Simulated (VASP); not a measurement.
Input of a VASP 6.6.1 run:

File INCAR:

```
SYSTEM = Cu5O
ALGO     = Fast           ! electronic algorithm
DIPOL    = 0.5 0.5 0.494
EDIFF    = 1E-6           ! SCF threshold, eV
EDIFFG   = -0.03          ! ionic threshold
ENCUT    = 520            ! plane-wave cutoff, eV
GGA      = PS             ! functional
IBRION   = 2              ! ionic algorithm
IDIPOL   = 3            
ISIF     = 2              ! what is computed and relaxed
ISMEAR   = 0              ! smearing method
KPAR     = 4            
LASPH    = .TRUE.         ! aspherical terms in the spheres
LCHARG   = .FALSE.        ! write CHGCAR
LDIPOL   = .TRUE.       
LREAL    = .FALSE.        ! projectors in reciprocal space
LWAVE    = .FALSE.        ! write WAVECAR
NELM     = 60             ! most SCF steps
NSW      = 90             ! ionic steps
PREC     = Accurate       ! precision mode
SIGMA    = 0.1            ! smearing width, eV
```

File KPOINTS:

```
k-points
0
G
  11 11 1
  0 0 0
```

Contents of POSCAR:

```
Cu5O
1.0
    2.5196845177      0.0000000000      0.0000000000
    0.0000000000      2.5196845177      0.0000000000
    0.0000000000      0.0000000000     26.1267440356
Cu O
5 1
Selective dynamics
Direct
    0.5000000000      0.5000000000      0.3253371330  F F F
    0.0000000000      0.0000000000      0.3935310881  F F F
    0.5000000000      0.5000000000      0.4617595510  T T T
    0.0000000000      0.0000000000      0.5301405430  T T T
    0.5000000000      0.5000000000      0.5961312257  T T T
    0.0000000000      0.5000000000      0.6550746593  T T T
```

Potentials or basis: VASP PAW PBE potentials, release 64 (Cu, O).

The run is started by

```console
$ cat potpaw_PBE.64/Cu/POTCAR potpaw_PBE.64/O/POTCAR > POTCAR
$ mpirun -np 4 vasp_std > vasp.out
```

**Question.** Estimate the energy gained by relaxing.

**Answer.** 63.6 meV/atom.

**Question.** Predict the band gap on the k mesh.

**Answer.** Zero (an odd number of electrons rules out a gap without spin polarisation).

Final structure:
```
Cu O
1.0
     2.51968    0.00000    0.00000
     0.00000    2.51968    0.00000
     0.00000    0.00000   26.12674
Cu O
5 1
Cartesian
  1.2598 1.2598 8.5000
  0.0000 0.0000 10.2817
  1.2598 1.2598 12.0716
  0.0000 0.0000 13.8696
  1.2598 1.2598 15.7060
  0.0000 1.2598 16.9762
```

 With open d or f shells a metallic result of PBEsol can be an artefact of self-interaction; +U or a hybrid may open a gap.

Run time: the PBEsol relaxation behind this (6 atoms in its input) needed 15 min on 4 MPI ranks of virtual AMD Turin. The host was shared, so the time is rough.
